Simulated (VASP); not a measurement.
# TiC3 (I4/mmm) in VASP: notebook

Runs on TiC3. Level: PBE. Tasks: single point, relaxation of cell and atoms.

All numbers are computed with VASP 6.6.1; they aren't measurements. Logs are shortened: lines on timing, memory, paths and dates and some standing lists are left out, and cuts for length are marked.

## Step 1: The cell of the first run

The structure is tetragonal, space group I4/mmm (No. 139). The conventional cell has a = 2.931 Å, b = 2.931 Å, c = 7.754 Å, α = 90.00°, β = 90.00°, γ = 90.00°. Within 2.7 Å of Ti (site symmetry 4/mmm) lie 12 C at 2.07 to 2.43 Å. Within 2.7 Å of C (site symmetry 4/mmm) lie 4 Ti at 2.07 Å and 8 C at 2.43 Å. Within 2.7 Å of C (site symmetry -4m2) lie 8 C at 2.07 to 2.43 Å and 4 Ti at 2.43 Å.

## Step 2: Single point, PBE

Input file INCAR:

```
SYSTEM = TiC3
  PREC = Accurate
  ENCUT = 520
  EDIFF = 1E-6
  ISMEAR = 0
  SIGMA = 0.1
  LREAL = .False.
  LASPH = .True.
  NELM = 100
  ALGO = Normal
  ISIF = 2
  LWAVE = .False.
  LCHARG = .True.
  GGA = PE
  LELF = .True.
  LVHAR = .True.
  NBANDS = 20
```

Input file KPOINTS:

```
regular mesh
0
Gamma
  8 8 8
  0 0 0
```

Input file POSCAR:

```
TiC3
1.0
   -1.4654136312      1.4654136312      3.8769448961
    1.4654136312     -1.4654136312      3.8769448961
    1.4654136312      1.4654136312     -3.8769448961
Ti C
1 3
Direct
    0.0000000000      0.0000000000      0.0000000000
    0.5000000000      0.5000000000      0.0000000000
    0.2500000000      0.7500000000      0.5000000000
    0.7500000000      0.2500000000      0.5000000000
```

Potentials or basis: VASP PAW PBE potentials, release 64 (Ti_sv, C).

Launch:

```
$ cat potpaw_PBE.64/Ti_sv/POTCAR potpaw_PBE.64/C/POTCAR > POTCAR
$ mpirun -np 1 vasp_std > vasp.out
```

OUTCAR:

```text
SYSTEM = TiC3
   PREC = Accurate
   ENCUT = 520
   EDIFF = 1E-6
   ISMEAR = 0
   LREAL = .False.
   LASPH = .True.
   NELM = 100
   ISIF = 2
   GGA = PE

 ion  position               nearest neighbor table
   1  0.000  0.000  0.000-   2 2.07   2 2.07   2 2.07   2 2.07   4 2.43   3 2.43   4 2.43   3 2.43
                             4 2.43   4 2.43   3 2.43   3 2.43
   2  0.500  0.500  0.000-   1 2.07   1 2.07   1 2.07   1 2.07
   3  0.250  0.750  0.500-   1 2.43   1 2.43   1 2.43   1 2.43
   4  0.750  0.250  0.500-   1 2.43   1 2.43   1 2.43   1 2.43

  LATTYP: Found a body centered tetragonal cell.
 ALAT       =     2.9308272624
 C/A-ratio  =     2.6456317954

  Lattice vectors:

 A1 = (  -1.4654136312,   1.4654136312,   3.8769448961)
 A2 = (   1.4654136312,  -1.4654136312,   3.8769448961)
 A3 = (   1.4654136312,   1.4654136312,  -3.8769448961)

Analysis of symmetry for initial positions (statically):
=====================================================================
 Subroutine PRICEL returns:
 Original cell was already a primitive cell.

 Routine SETGRP: Setting up the symmetry group for a
 body centered tetragonal supercell.

 Subroutine GETGRP returns: Found 16 space group operations
 (whereof 16 operations were pure point group operations)
 out of a pool of 16 trial point group operations.

The static configuration has the point symmetry D_4h.

Analysis of symmetry for dynamics (positions and initial velocities):
=====================================================================
 Subroutine PRICEL returns:
 Original cell was already a primitive cell.

 Routine SETGRP: Setting up the symmetry group for a
 body centered tetragonal supercell.

 Subroutine GETGRP returns: Found 16 space group operations
 (whereof 16 operations were pure point group operations)
 out of a pool of 16 trial point group operations.

The dynamic configuration has the point symmetry D_4h.

 Subroutine INISYM returns: Found 16 space group operations
 (whereof 16 operations are pure point group operations),
 and found     1 'primitive' translations

----------------------------------------------------------------------------------------

                                     Primitive cell

  volume of cell :      33.3020

  direct lattice vectors                    reciprocal lattice vectors
    -1.465413631  1.465413631  3.876944896     0.000000000  0.341200593  0.128967528
     1.465413631 -1.465413631  3.876944896     0.341200593  0.000000000  0.128967528
     1.465413631  1.465413631 -3.876944896     0.341200593  0.341200593  0.000000000

  length of vectors
     4.396086436  4.396086436  4.396086436     0.364760837  0.364760837  0.482530506

  position of ions in fractional coordinates (direct lattice)
     0.000000000  0.000000000  0.000000000
     0.500000000  0.500000000  0.000000000
     0.250000000  0.750000000  0.500000000
     0.750000000  0.250000000  0.500000000

  ion indices of the primitive-cell ions
   primitive index   ion index
                 1           1
                 2           2
                 3           3
                 4           4

----------------------------------------------------------------------------------------

 KPOINTS: regular mesh

Automatic generation of k-mesh.
 Grid dimensions read from file:
 generate k-points for:    8    8    8

 Generating k-lattice:

  Cartesian coordinates                     Fractional coordinates (reciprocal lattice)
     0.000000000  0.042650074  0.016120941     0.125000000 -0.000000000  0.000000000
     0.042650074  0.000000000  0.016120941    -0.000000000  0.125000000  0.000000000
     0.042650074  0.042650074  0.000000000     0.000000000  0.000000000  0.125000000

  Length of vectors
     0.045595105  0.045595105  0.060316313

  Shift w.r.t. Gamma in fractional coordinates (k-lattice)
     0.000000000  0.000000000  0.000000000

 Subroutine IBZKPT returns following result:
 ===========================================

 Found     59 irreducible k-points:

 Following reciprocal coordinates:
            Coordinates               Weight
  0.000000  0.000000  0.000000      1.000000
  0.125000  0.000000 -0.000000      8.000000
  0.250000  0.000000 -0.000000      8.000000
  0.375000  0.000000 -0.000000      8.000000
  0.500000  0.000000 -0.000000      4.000000
  0.125000  0.125000 -0.000000      8.000000
[... 16 lines left out ...]
  0.250000  0.125000  0.125000     16.000000
  0.375000  0.125000  0.125000      8.000000
 [... further k-points ...]
   k-points           NKPTS =     59   k-points in BZ     NKDIM =     59   number of bands    NBANDS=     20
   number of dos      NEDOS =    301   number of ions     NIONS =      4
   total plane-waves  NPLWV =  46656
   dimension x,y,z NGX =    36 NGY =   36 NGZ =   36
   dimension x,y,z NGXF=    72 NGYF=   72 NGZF=   72
   ions per type =               1   3
   NGX,Y,Z   is equivalent  to a cutoff of  13.61, 13.61, 13.61 a.u.
   NGXF,Y,Z  is equivalent  to a cutoff of  27.23, 27.23, 27.23 a.u.
 SYSTEM =  TiC3
   PREC   = accura    normal or accurate (medium, high low for compatibility)
   ISTART =      0    job   : 0-new  1-cont  2-samecut
   ICHARG =      2    charge: 1-file 2-atom 10-const
   ISPIN  =      1    spin polarized calculation?
   LNONCOLLINEAR =      F non collinear calculations
   LSORBIT =      F    spin-orbit coupling
   LASPH  =      T    aspherical Exc in radial PAW
   ENCUT  =  520.0 eV  38.22 Ry    6.18 a.u.   8.17  8.17  8.17*2*pi/ulx,y,z
   NELM   =    100;   NELMIN=  2; NELMDL= -5     # of ELM steps
   EDIFF  = 0.1E-05   stopping-criterion for ELM
   LREAL  =      F    real-space projection
   EDIFFG = 0.1E-04   stopping-criterion for IOM
   NSW    =      0    number of steps for IOM
   IBRION =     -1    ionic relax: 0-MD 1-quasi-New 2-CG
   NFREE  =      0    steps in history (QN), initial steepest desc. (CG)
   ISIF   =      2    stress and relaxation
   ISYM   =      2    0-nonsym 1-usesym 2-fastsym
   POTIM  = 0.5000    time-step for ionic-motion
   TEBEG  =    0.0;   TEEND  =   0.0 temperature during run
   PSTRESS=    0.0 pullay stress
   NELECT =      24.0000    total number of electrons
   NUPDOWN=      -1.0000    fix difference up-down
   EMIN   =  10.00;   EMAX   =-10.00  energy-range for DOS
   EFERMI =   0.00;   METHOD = LEGACY
   ISMEAR =     0;   SIGMA  =   0.10  broadening in eV -4-tet -1-fermi 0-gaus
   EFERMI_NEDOS =   21; number of points for ismear=-14 and -15
   IALGO  =     38    algorithm
   IMIX   =      4    mixing-type and parameters
     AMIX     =   0.40;   BMIX     =  1.00
     AMIX_MAG =   1.60;   BMIX_MAG =  1.00
  volume/ion in A,a.u.               =       8.33        56.18
  Fermi-wavevector in a.u.,A,eV,Ry     =   1.467761  2.773665 29.311318  2.154321
  Thomas-Fermi vector in A             =   2.583340
   LORBIT       =      0    0 simple, 1 ext, 2 COOP (PROOUT), +10 PAW based schemes
   GGA     = PE    functional components
   LHFCALC =     F    Hartree Fock is set to
   AEXX    =    0.0000 exact exchange contribution
   IVDW    =     0    specifies the selected vdW correction
   LEPSILON=     F    determine dielectric tensor
   LRPA    =     F    only Hartree local field effects (RPA)
 non-spin polarized calculation
 Gauss-broadening in eV      SIGMA  =   0.10
  energy-cutoff  :      520.00
  volume of cell :       33.30
 maximum number of plane-waves:       922
 NGX is ok and might be reduce to    36

 number of electron      24.0000002 magnetization

 Free energy of the ion-electron system (eV)
  ---------------------------------------------------
  ext. energy  EPLUGINS =         0.00000000
  ---------------------------------------------------
  free energy    TOTEN  =       -28.51683602 eV

  energy without entropy =      -28.51190620  energy(sigma->0) =      -28.51437111

 E-fermi :   9.4237     XC(G=0): -12.9464

 val. band max:        9.3974138801   @ k =   0.5000   0.5000   0.3750
 cond. band min:       9.4343013557   @ k =   0.2500   0.2500  -0.0000
 fundamental gap:      0.0368874757
 Fermi energy:         9.4236909139

 k-point     1 :       0.0000    0.0000    0.0000
  band No.  band energies     occupation
      1     -47.4224      2.00000
      2     -23.8088      2.00000
      3     -23.5197      2.00000
      4     -23.5197      2.00000
      5      -6.8508      2.00000
      6      -0.3239      2.00000
[... 12 lines left out ...]
     19      14.1371      0.00000
     20      15.8966      0.00000

 k-point     2 :       0.1250    0.0000   -0.0000
  band No.  band energies     occupation
      1     -47.4159      2.00000
      2     -23.8029      2.00000
      3     -23.5862      2.00000
      4     -23.5110      2.00000
      5      -6.5724      2.00000
      6      -0.2806      2.00000
[... 12 lines left out ...]
     19      13.9612      0.00000
     20      15.2679      0.00000

 k-point     3 :       0.2500    0.0000   -0.0000
  band No.  band energies     occupation
      1     -47.4002      2.00000
      2     -23.7888      2.00000
      3     -23.7436      2.00000
      4     -23.4900      2.00000
      5      -5.7709      2.00000
      6      -0.2347      2.00000
[... 12 lines left out ...]
     19      14.3431      0.00000
     20      14.8710      0.00000

 k-point     4 :       0.3750    0.0000   -0.0000
  band No.  band energies     occupation
      1     -47.3845      2.00000
      2     -23.8981      2.00000
      3     -23.7736      2.00000
      4     -23.4688      2.00000
      5      -4.5308      2.00000
      6      -1.2236      2.00000
[... 12 lines left out ...]
     19      14.2317      0.00000
     20      15.1504      0.00000

 k-point     5 :       0.5000    0.0000   -0.0000
  band No.  band energies     occupation
      1     -47.3779      2.00000
      2     -23.9607      2.00000
      3     -23.7676      2.00000
      4     -23.4600      2.00000
      5      -3.0130      2.00000
      6      -2.9050      2.00000
[... 12 lines left out ...]
     19      14.2471      0.00000
     20      15.7194      0.00000

 k-point     6 :       0.1250    0.1250   -0.0000
  band No.  band energies     occupation
      1     -47.4094      2.00000
      2     -23.7989      2.00000
      3     -23.5814      2.00000
      4     -23.5728      2.00000
      5      -6.2414      2.00000
      6      -0.5106      2.00000
[... 12 lines left out ...]
     19      13.9613      0.00000
     20      14.2776      0.00000

 k-point     7 :       0.2500    0.1250   -0.0000
  band No.  band energies     occupation
      1     -47.3937      2.00000
      2     -23.7852      2.00000
      3     -23.7334      2.00000
      4     -23.5545      2.00000
      5      -5.4142      2.00000
      6      -0.5975      2.00000
[... 12 lines left out ...]
     19      14.1060      0.00000
     20      15.1892      0.00000
[... 277 lines left out ...]
 k-point    20 :      -0.3750    0.3750    0.0000
  band No.  band energies     occupation
      1     -47.3473      2.00000
      2     -23.8353      2.00000
      3     -23.8238      2.00000
      4     -23.7314      2.00000
      5      -3.0695      2.00000
      6       0.1170      2.00000
[... 12 lines left out ...]
     19      15.2730      0.00000
     20      16.1500      0.00000

 k-point    21 :       0.5000    0.5000   -0.0000
  band No.  band energies     occupation
      1     -47.3344      2.00000
      2     -23.8797      2.00000
      3     -23.8753      2.00000
      4     -23.7192      2.00000
      5      -1.8594      2.00000
      6      -0.2607      2.00000
[... 12 lines left out ...]
     19      15.1139      0.00000
     20      17.6258      0.00000

 k-point    22 :       0.1250    0.1250    0.1250
  band No.  band energies     occupation
      1     -47.3783      2.00000
      2     -23.7648      2.00000
      3     -23.7164      2.00000
      4     -23.6991      2.00000
      5      -4.8914      2.00000
      6       0.0869      2.00000
[... 12 lines left out ...]
     19      13.7423      0.00000
     20      15.1046      0.00000

 k-point    23 :       0.2500    0.1250    0.1250
  band No.  band energies     occupation
      1     -47.3627      2.00000
      2     -23.8584      2.00000
      3     -23.7496      2.00000
      4     -23.6821      2.00000
      5      -3.7511      2.00000
      6      -0.7011      2.00000
[... 12 lines left out ...]
     19      14.7943      0.00000
     20      15.8308      0.00000

 k-point    24 :       0.3750    0.1250    0.1250
  band No.  band energies     occupation
      1     -47.3562      2.00000
      2     -23.9193      2.00000
      3     -23.7435      2.00000
      4     -23.6718      2.00000
      5      -2.5240      2.00000
      6      -2.0188      2.00000
[... 12 lines left out ...]
     19      15.6824      0.00000
     20      16.0544      0.00000

 [... further k-points ...]
[... 5 lines left out ...]
  --------------------------------------------------------------------------------------
  -------------------------------------------------------------------------------------
  Total       -0.0255874     -0.0255874      0.0803851      0.0000000     -0.0000000      0.0000000
  in kB       -1.2310220     -1.2310220      3.8673734      0.0000000     -0.0000000      0.0000000
  external PRESSURE =       0.4684431 kB  Pullay stress =       0.0000000 kB

 VOLUME and BASIS-vectors are now :
 -----------------------------------------------------------------------------
  energy-cutoff  :      520.00
  volume of cell :       33.30
      direct lattice vectors                 reciprocal lattice vectors
    -1.465413631  1.465413631  3.876944896     0.000000000  0.341200593  0.128967528
     1.465413631 -1.465413631  3.876944896     0.341200593  0.000000000  0.128967528
     1.465413631  1.465413631 -3.876944896     0.341200593  0.341200593  0.000000000

 POSITION                                       TOTAL-FORCE (eV/Angst)
 -----------------------------------------------------------------------------------
      0.00000      0.00000      0.00000        -0.000000     -0.000000      0.000000
      0.00000      0.00000      3.87694        -0.000000     -0.000000      0.000000
      1.46541     -0.00000      1.93847         0.000000     -0.000000      0.000000
     -0.00000      1.46541      1.93847        -0.000000      0.000000     -0.000000
 -----------------------------------------------------------------------------------
    total drift:                               -0.000000      0.000000      0.000000

  FREE ENERGIE OF THE ION-ELECTRON SYSTEM (eV)
  ---------------------------------------------------
  free  energy   TOTEN  =       -28.5168360234 eV

  energy  without entropy=      -28.5119062000  energy(sigma->0) =      -28.51437111
```

Run time: 88 s. Hardware: 1 thread of Intel Xeon Platinum 8259CL at 2.50GHz (Skylake/Cascade Lake), shared host; peak memory 0.21 GiB.

Results:

```
Free energy            : -28.5168 eV
Pressure               : 0.0 GPa
Band gap on the k mesh : zero (bands 12 and 13 overlap by 1.89 eV)
```

Levels at points of the mesh, in eV from the Fermi level:
| k point | band 10 | band 11 | band 12 | band 13 | band 14 | band 15 |
| --- | --- | --- | --- | --- | --- | --- |
| (0.00, 0.00, 0.00) | -3.26 | -2.68 | 0.10 | 0.10 | 1.98 | 3.27 |
| (0.50, 0.00, 0.00) | -3.21 | -0.57 | -0.27 | 0.34 | 1.56 | 2.47 |
| (0.50, 0.50, 0.00) | -4.47 | -3.59 | -0.91 | 0.63 | 2.46 | 2.75 |
| (0.50, 0.50, 0.50) | -3.08 | 0.80 | 0.84 | 1.21 | 1.21 | 1.44 |

(Continued in part 2 of 2.)

The gap in the log of VASP goes by the Fermi energy; the results here count the filled bands.